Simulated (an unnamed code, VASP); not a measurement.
## TaC: VASP beside the unnamed code

INCAR

```
SYSTEM = TaC
PREC = Accurate
ENCUT = 600
EDIFF = 1E-6
ISMEAR = 0
SIGMA = 0.1
LREAL = .FALSE.
LASPH = .TRUE.
NELM = 120
ALGO = Normal
ISIF = 2
LWAVE = .FALSE.
LCHARG = .FALSE.
GGA = CA
NBANDS = 14
GGA_COMPAT = .FALSE.
```

The input KPOINTS:

```
Automatic mesh
0
G
  8 8 8
  0 0 0
```

Contents of POSCAR:

```
TaC
1.0
    0.0000000000      2.2270000000      2.2270000000
    2.2270000000      0.0000000000      2.2270000000
    2.2270000000      2.2270000000      0.0000000000
Ta C
1 1
Direct
    0.0000000000      0.0000000000      0.0000000000
    0.5000000000      0.5000000000      0.5000000000
```

Input for the unnamed code:

```yaml
crystal:
  lattice:
    - [0.0, 2.227, 2.227]
    - [2.227, 0.0, 2.227]
    - [2.227, 2.227, 0.0]
  atoms:
    - { symbol: Ta, position: [0.0, 0.0, 0.0] }
    - { symbol: C, position: [0.5, 0.5, 0.5] }
basis:
  ecutwfc: 420
kpoints:
  mp_grid: { grid: [8, 8, 8] }
hamiltonian:
  xc: lda
scf:
  occupations: { method: gaussian, width: 0.1 }
output:
  forces: true
  stress: true
  eigenvalues: true
```

Alike in both runs: task single point; functional LDA; k mesh 8 × 8 × 8; occupations gaussian, width 0.1 eV; no spin polarisation.

```csv
,VASP,unnamed code
version,VASP 6.6.1,unnamed code
potentials or method,"VASP PAW LDA potentials, release 64 (Ta_pv, C)","scalar-relativistic, plane waves, PAW"
plane-wave cutoff (eV),600,420
valence electrons in the cell,15,17
```

|  | VASP | unnamed code | unnamed code less VASP |
| --- | --- | --- | --- |
| gap on the k mesh at the Fermi level (eV) | none | none | - |
| pressure (GPa) | -7.6 | -9.2 | -1.56 |

LDA's correlation is that of Perdew and Zunger in VASP and of Perdew and Wang (1992) in the unnamed code. A gap of «none» marks a metal or a gap that the smearing closes. VASP's potentials hold 15 valence electrons a cell and the unnamed code's 17, so a difference there can come from the potentials and not from the codes.

Spin-orbit coupling is off throughout.

Run times:

- unnamed code: 0.62 s of wall time on 1 thread of an Intel Xeon Platinum 8488C (Sapphire Rapids), started by `dft run input.yaml --threads 1 --pin off --max-ram 3072MiB --backend cpu --events-out ev --progress --plain --runs-dir out`.

Each time is that of a single run on a shared host, so it is rough. A time includes anything else that the run computed. The unnamed code was a development build.
